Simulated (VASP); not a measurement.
Write the native input for VASP 6.6.1 that does the following.

| Property | Result |
| --- | --- |
| Task | single point |
| Functional | LDA |
| Potentials or basis | VASP PAW LDA potentials, release 64 (W_sv, C) |
| Cutoff | 600 eV |
| k mesh | 11 × 11 × 11 |
| Occupations | fermi-dirac, width 0.1 eV |
| Spin | no spin polarisation |
| Dipole correction | no |
| Further INCAR settings | ALGO = Normal; EDIFF = 1e-06; NBANDS = 16 |

The structure of WC lies in POSCAR:

```
WC
1.0
    0.0000000000      2.1926850000      2.1926850000
    2.1926850000      0.0000000000      2.1926850000
    2.1926850000      2.1926850000      0.0000000000
W C
1 1
Direct
    0.0000000000      0.0000000000      0.0000000000
    0.5000000000      0.5000000000      0.5000000000
```

The input as run:

INCAR

```
PREC = Accurate
ENCUT = 600
EDIFF = 1E-6
ISMEAR = -1
SIGMA = 0.1
LREAL = False
LASPH = True
NELM = 120
ALGO = Normal
ISIF = 2
LWAVE = False
LCHARG = True
LELF = True
LVHAR = True
NBANDS = 16
GGA_COMPAT = False
```

KPOINTS

```
Automatic mesh
0
Gamma
  11 11 11
```

Potentials or basis: VASP PAW LDA potentials, release 64 (W_sv, C).

Launch:

```console
$ cat potpaw_LDA.64/W_sv/POTCAR potpaw_LDA.64/C/POTCAR > POTCAR
$ mpirun -np 1 vasp_std > vasp.out
```

It gave:

```json
{
 "Pressure": "-13.7 GPa",
 "Band gap on the k mesh": "zero (bands 9 and 10 overlap by 3.05 eV)"
}
```

Caveat: the cell stands under tension; spin-orbit coupling is left out, which moves the levels of the heavy elements.

Run time: 63 s on 1 thread of AMD EPYC 7R43 64-Core Processor (Zen 3) (shared host), peak memory 0.12 GiB.
